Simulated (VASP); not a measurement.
# Ir in VASP: relaxation of the atoms with PBE

Aim: the relaxation of the atoms of Ir with PBE.

All numbers are computed with VASP 6.6.1; they aren't measurements. Logs are shortened: lines on timing, memory, paths and dates and some standing lists are left out, and cuts for length are marked.

### 1 The cell of the first run

The cell holds a slab with vacuum, 2 atoms: a = 2.748 Å, b = 4.453 Å, c = 16.793 Å, α = 90.00°, β = 90.00°, γ = 90.00°.

### 2 Relaxation of the atoms, PBE

INCAR

```
ALGO = Normal
DIPOL = 0.5 0.5 0.500
EDIFF = 1E-6
EDIFFG = -0.01
ENCUT = 520
GGA = PE
IBRION = 2
IDIPOL = 3
ISIF = 2
ISMEAR = -1
LASPH = T
LCHARG = F
LDIPOL = T
LREAL = F
LWAVE = F
NELM = 60
NSW = 32
PREC = Accurate
SIGMA = 0.05
```

KPOINTS

```
k-points
0
Gamma
  13 8 1
```

POSCAR

```
Ir
1.0
    2.7482752140      0.0000000000      0.0000000000
    0.0000000000      4.4533730514      0.0000000000
    0.0000000000      0.0000000000     16.7934000000
Ir
2
Direct
    0.7500000000      0.7500000000      0.4827572996
    0.2500000000      0.2500000000      0.5172427004
```

Potentials or basis: VASP PAW PBE potentials, release 64 (Ir).

Launch:

```bash
$ cat potpaw_PBE.64/Ir/POTCAR > POTCAR
$ mpirun -np 1 vasp_std > vasp.out
```

OUTCAR:

```text
EDIFF = 1E-6
   EDIFFG = -0.01
   ENCUT = 520
   GGA = PE
   IBRION = 2
   ISIF = 2
   ISMEAR = -1
   LASPH = T
   LREAL = F
   NELM = 60
   NSW = 32
   PREC = Accurate

 ion  position               nearest neighbor table
   1  0.750  0.750  0.483-   2 2.68   2 2.68   2 2.68   2 2.68
   2  0.250  0.250  0.517-   1 2.68   1 2.68   1 2.68   1 2.68

  LATTYP: Found a simple orthorhombic cell.
 ALAT       =     2.7482752140
 B/A-ratio  =     1.6204247045
 C/A-ratio  =     6.1105233983

  Lattice vectors:

 A1 = (   2.7482752140,   0.0000000000,   0.0000000000)
 A2 = (   0.0000000000,   4.4533730514,   0.0000000000)
 A3 = (   0.0000000000,   0.0000000000,  16.7934000000)

Analysis of symmetry for initial positions (statically):
=====================================================================
 Subroutine PRICEL returns:
 Original cell was already a primitive cell.

 Routine SETGRP: Setting up the symmetry group for a
 simple orthorhombic supercell.

 Subroutine GETGRP returns: Found  8 space group operations
 (whereof  2 operations were pure point group operations)
 out of a pool of  8 trial point group operations.

The static configuration has the point symmetry S_2 .
 The point group associated with its full space group is D_2h.

Analysis of symmetry for dynamics (positions and initial velocities):
=====================================================================
 Subroutine PRICEL returns:
 Original cell was already a primitive cell.

 Routine SETGRP: Setting up the symmetry group for a
 simple orthorhombic supercell.

 Subroutine GETGRP returns: Found  8 space group operations
 (whereof  2 operations were pure point group operations)
 out of a pool of  8 trial point group operations.

The dynamic configuration has the point symmetry S_2 .
 The point group associated with its full space group is D_2h.

 Subroutine INISYM returns: Found  8 space group operations
 (whereof  2 operations are pure point group operations),
 and found     1 'primitive' translations

----------------------------------------------------------------------------------------

                                     Primitive cell

  volume of cell :     205.5360

  direct lattice vectors                    reciprocal lattice vectors
     2.748275214  0.000000000  0.000000000     0.363864578  0.000000000  0.000000000
     0.000000000  4.453373051  0.000000000     0.000000000  0.224548896  0.000000000
     0.000000000  0.000000000 16.793400000     0.000000000  0.000000000  0.059547203

  length of vectors
     2.748275214  4.453373051 16.793400000     0.363864578  0.224548896  0.059547203

  position of ions in fractional coordinates (direct lattice)
     0.750000000  0.750000000  0.482757300
     0.250000000  0.250000000  0.517242700

  ion indices of the primitive-cell ions
   primitive index   ion index
                 1           1
                 2           2

----------------------------------------------------------------------------------------

 KPOINTS: k-points

Automatic generation of k-mesh.
 Grid dimensions read from file:
 generate k-points for:   13    8    1

 Generating k-lattice:

  Cartesian coordinates                     Fractional coordinates (reciprocal lattice)
     0.027989583  0.000000000  0.000000000     0.076923077  0.000000000  0.000000000
     0.000000000  0.028068612  0.000000000     0.000000000  0.125000000  0.000000000
     0.000000000  0.000000000  0.059547203     0.000000000  0.000000000  1.000000000

  Length of vectors
     0.027989583  0.028068612  0.059547203

  Shift w.r.t. Gamma in fractional coordinates (k-lattice)
     0.000000000  0.000000000  0.000000000

 Subroutine IBZKPT returns following result:
 ===========================================

 Found     35 irreducible k-points:

 Following reciprocal coordinates:
            Coordinates               Weight
  0.000000  0.000000  0.000000      1.000000
  0.076923  0.000000  0.000000      2.000000
  0.153846  0.000000  0.000000      2.000000
  0.230769  0.000000  0.000000      2.000000
  0.307692  0.000000  0.000000      2.000000
  0.384615  0.000000  0.000000      2.000000
[... 16 lines left out ...]
  0.076923  0.375000  0.000000      4.000000
  0.153846  0.375000  0.000000      4.000000
 [... further k-points ...]
   k-points           NKPTS =     35   k-points in BZ     NKDIM =     35   number of bands    NBANDS=     13
   number of dos      NEDOS =    301   number of ions     NIONS =      2
   total plane-waves  NPLWV =  90720
   dimension x,y,z NGX =    20 NGY =   36 NGZ =  126
   dimension x,y,z NGXF=    40 NGYF=   72 NGZF=  252
   ions per type =               2
   NGX,Y,Z   is equivalent  to a cutoff of  12.10, 13.44, 12.47 a.u.
   NGXF,Y,Z  is equivalent  to a cutoff of  24.20, 26.88, 24.95 a.u.
 SYSTEM =  unknown system
   PREC   = accura    normal or accurate (medium, high low for compatibility)
   ISTART =      0    job   : 0-new  1-cont  2-samecut
   ICHARG =      2    charge: 1-file 2-atom 10-const
   ISPIN  =      1    spin polarized calculation?
   LNONCOLLINEAR =      F non collinear calculations
   LSORBIT =      F    spin-orbit coupling
   LASPH  =      T    aspherical Exc in radial PAW
   ENCUT  =  520.0 eV  38.22 Ry    6.18 a.u.   5.11  8.28 31.22*2*pi/ulx,y,z
   NELM   =     60;   NELMIN=  2; NELMDL= -5     # of ELM steps
   EDIFF  = 0.1E-05   stopping-criterion for ELM
   LREAL  =      F    real-space projection
   EDIFFG = -.1E-01   stopping-criterion for IOM
   NSW    =     32    number of steps for IOM
   IBRION =      2    ionic relax: 0-MD 1-quasi-New 2-CG
   NFREE  =      1    steps in history (QN), initial steepest desc. (CG)
   ISIF   =      2    stress and relaxation
   ISYM   =      2    0-nonsym 1-usesym 2-fastsym
   POTIM  = 0.5000    time-step for ionic-motion
   TEBEG  =    0.0;   TEEND  =   0.0 temperature during run
   PSTRESS=    0.0 pullay stress
   NELECT =      18.0000    total number of electrons
   NUPDOWN=      -1.0000    fix difference up-down
   EMIN   =  10.00;   EMAX   =-10.00  energy-range for DOS
   EFERMI =   0.00;   METHOD = LEGACY
   ISMEAR =    -1;   SIGMA  =   0.05  broadening in eV -4-tet -1-fermi 0-gaus
   EFERMI_NEDOS =   21; number of points for ismear=-14 and -15
   IALGO  =     38    algorithm
   IMIX   =      4    mixing-type and parameters
     AMIX     =   0.40;   BMIX     =  1.00
     AMIX_MAG =   1.60;   BMIX_MAG =  1.00
  volume/ion in A,a.u.               =     102.77       693.51
  Fermi-wavevector in a.u.,A,eV,Ry     =   0.727003  1.373837  7.191138  0.528534
  Thomas-Fermi vector in A             =   1.818118
   LORBIT       =      0    0 simple, 1 ext, 2 COOP (PROOUT), +10 PAW based schemes
   GGA     = PE    functional components
   LHFCALC =     F    Hartree Fock is set to
   AEXX    =    0.0000 exact exchange contribution
   IVDW    =     0    specifies the selected vdW correction
   LEPSILON=     F    determine dielectric tensor
   LRPA    =     F    only Hartree local field effects (RPA)
 conjugate gradient relaxation of ions
 non-spin polarized calculation
  energy-cutoff  :      520.00
  volume of cell :      205.54
 maximum number of plane-waves:      5568
   NGX = 11   NGY = 17   NGZ = 63

 dipolmoment           0.000000      0.000000     -0.000000 electrons x Angstroem

 number of electron      17.9999997 magnetization

 dipolmoment           0.000000      0.000000      0.000000 electrons x Angstroem

 Free energy of the ion-electron system (eV)
  ---------------------------------------------------
  ext. energy  EPLUGINS =         0.00000000
  ---------------------------------------------------
  free energy    TOTEN  =       -14.31479576 eV

  energy without entropy =      -14.28044141  energy(sigma->0) =      -14.29761859

 E-fermi :  -3.9056     XC(G=0):  -3.0750

 val. band max:       -3.9173996497   @ k =   0.0000   0.1250   0.0000
 cond. band min:      -3.8894910136   @ k =   0.0769   0.3750   0.0000
 fundamental gap:      0.0279086361
 Fermi energy:        -3.9055566962

 k-point     1 :       0.0000    0.0000    0.0000
  band No.  band energies     occupation
      1     -10.9045      2.00000
      2      -9.3931      2.00000
      3      -6.6040      2.00000
      4      -6.4165      2.00000
      5      -5.8895      2.00000
      6      -5.4782      2.00000
      7      -4.9877      2.00000
      8      -4.4810      1.99998
      9      -3.9639      1.52542
     10      -3.4280      0.00014
     11      -2.5761      0.00000
     12      -1.9331      0.00000
     13      -0.1143      0.00000

 k-point     2 :       0.0769    0.0000    0.0000
  band No.  band energies     occupation
      1     -10.7173      2.00000
      2      -9.1963      2.00000
      3      -6.8616      2.00000
      4      -6.1818      2.00000
      5      -5.7816      2.00000
      6      -5.4665      2.00000
      7      -5.0741      2.00000
      8      -4.6795      2.00000
      9      -4.0649      1.92061
     10      -3.7654      0.11442
     11      -2.3737      0.00000
     12      -2.0931      0.00000
     13       0.6235      0.00000

 k-point     3 :       0.1538    0.0000    0.0000
  band No.  band energies     occupation
      1     -10.1854      2.00000
      2      -8.6426      2.00000
      3      -7.2181      2.00000
      4      -5.8689      2.00000
      5      -5.5505      2.00000
      6      -5.3936      2.00000
      7      -5.3841      2.00000
      8      -5.2574      2.00000
      9      -4.2379      1.99741
     10      -4.0610      1.91445
     11      -2.8764      0.00000
     12      -1.2829      0.00000
     13       1.9945      0.00000

 k-point     4 :       0.2308    0.0000    0.0000
  band No.  band energies     occupation
      1      -9.4068      2.00000
      2      -7.8743      2.00000
      3      -7.5684      2.00000
      4      -6.0298      2.00000
      5      -5.7972      2.00000
      6      -5.6552      2.00000
      7      -5.5227      2.00000
      8      -4.9684      2.00000
      9      -4.1462      1.98389
     10      -4.1140      1.96953
     11      -3.1745      0.00000
     12      -0.3750      0.00000
     13       2.7238      0.00000

 k-point     5 :       0.3077    0.0000    0.0000
  band No.  band energies     occupation
      1      -8.5713      2.00000
      2      -7.8514      2.00000
      3      -7.2981      2.00000
      4      -6.7740      2.00000
      5      -5.9017      2.00000
      6      -5.8169      2.00000
      7      -5.1405      2.00000
      8      -4.6015      2.00000
      9      -4.0733      1.93247
     10      -3.4680      0.00032
     11      -3.4061      0.00009
     12       0.6343      0.00000
     13       3.4862      0.00000
[... 257 lines left out ...]
 k-point    22 :       0.0000    0.3750    0.0000
  band No.  band energies     occupation
      1      -9.7141      2.00000
      2      -9.0130      2.00000
      3      -6.8144      2.00000
      4      -6.7692      2.00000
      5      -6.1127      2.00000
      6      -5.4987      2.00000
      7      -4.8283      2.00000
      8      -4.5892      2.00000
      9      -4.2878      1.99904
     10      -3.5617      0.00206
     11      -3.5325      0.00115
     12      -2.8981      0.00000
     13      -0.4768      0.00000

 k-point    23 :       0.0769    0.3750    0.0000
  band No.  band energies     occupation
      1      -9.5293      2.00000
      2      -8.7844      2.00000
      3      -6.8797      2.00000
      4      -6.8138      2.00000
      5      -6.3404      2.00000
      6      -5.2681      2.00000
      7      -5.0945      2.00000
      8      -4.6755      2.00000
      9      -4.1323      1.97876
     10      -3.8895      0.84071
     11      -3.5084      0.00071
     12      -2.5053      0.00000
     13      -0.2386      0.00000

 k-point    24 :       0.1538    0.3750    0.0000
  band No.  band energies     occupation
      1      -9.0659      2.00000
      2      -8.1214      2.00000
      3      -7.2391      2.00000
      4      -6.9834      2.00000
      5      -6.3528      2.00000
      6      -5.4262      2.00000
      7      -5.0960      2.00000
      8      -4.8106      2.00000
      9      -4.4488      1.99996
     10      -3.9276      1.21653
     11      -3.2987      0.00001
     12      -1.8832      0.00000
     13       0.3682      0.00000

 [... further k-points ...]

------------------------ aborting loop because EDIFF is reached ----------------------------------------

 vacuum level on the upper side and lower side of the slab       (xc-potential included)        -0.096        -0.096

  FORCE on cell =-STRESS in cart. coord.  units (eV):
  Direction    XX          YY          ZZ          XY          YZ          ZX
  --------------------------------------------------------------------------------------
  -------------------------------------------------------------------------------------
  Total       -9.1317982     -9.4389329     -0.0116859      0.0000000      0.0000000      0.0000000
  in kB      -71.1834374    -73.5775888     -0.0910930      0.0000000      0.0000000      0.0000000
  external PRESSURE =     -48.2840397 kB  Pullay stress =       0.0000000 kB

 VOLUME and BASIS-vectors are now :
 -----------------------------------------------------------------------------
  energy-cutoff  :      520.00
  volume of cell :      205.54
      direct lattice vectors                 reciprocal lattice vectors
     2.748275214  0.000000000  0.000000000     0.363864578  0.000000000  0.000000000
     0.000000000  4.453373051  0.000000000     0.000000000  0.224548896  0.000000000
     0.000000000  0.000000000 16.793400000     0.000000000  0.000000000  0.059547203

 POSITION                                       TOTAL-FORCE (eV/Angst)
 -----------------------------------------------------------------------------------
      2.06121      3.34003      8.10714         0.000000     -0.000000     -0.005208
      0.68707      1.11334      8.68626        -0.000000      0.000000      0.005208
 -----------------------------------------------------------------------------------
    total drift:                               -0.000000      0.000000      0.000000

  FREE ENERGIE OF THE ION-ELECTRON SYSTEM (eV)
  ---------------------------------------------------
  free  energy   TOTEN  =       -14.3147957641 eV

  energy  without entropy=      -14.2804414129  energy(sigma->0) =      -14.29761859

 reached required accuracy - stopping structural energy minimisation

 vacuum level on the upper side and lower side of the slab         2.116         2.116
```

Wall time 54 s (1 thread of AMD EPYC 9R45 (Zen 5), shared host); peak memory 0.29 GiB.

What came out:

```
Free energy                  : -14.3148 eV
Largest force after relaxing : 0.005 eV/Å
Band gap on the k mesh       : zero (bands 9 and 10 overlap by 1.89 eV)
```

Forces on the atoms (eV/Å):
```
Ir   0.000  0.000 -0.005
Ir   0.000  0.000  0.005
```

Final structure:
```
Ir
1.0
     2.74828    0.00000    0.00000
     0.00000    4.45337    0.00000
     0.00000    0.00000   16.79340
Ir
2
Cartesian
  2.0612 3.3400 8.1071
  0.6871 1.1133 8.6863
```

Caveat: the relaxation stopped at its first step, so nothing moved; spin-orbit coupling is left out, which moves the levels of the heavy elements.

The gap in the log of VASP goes by the Fermi energy; the results here count the filled bands.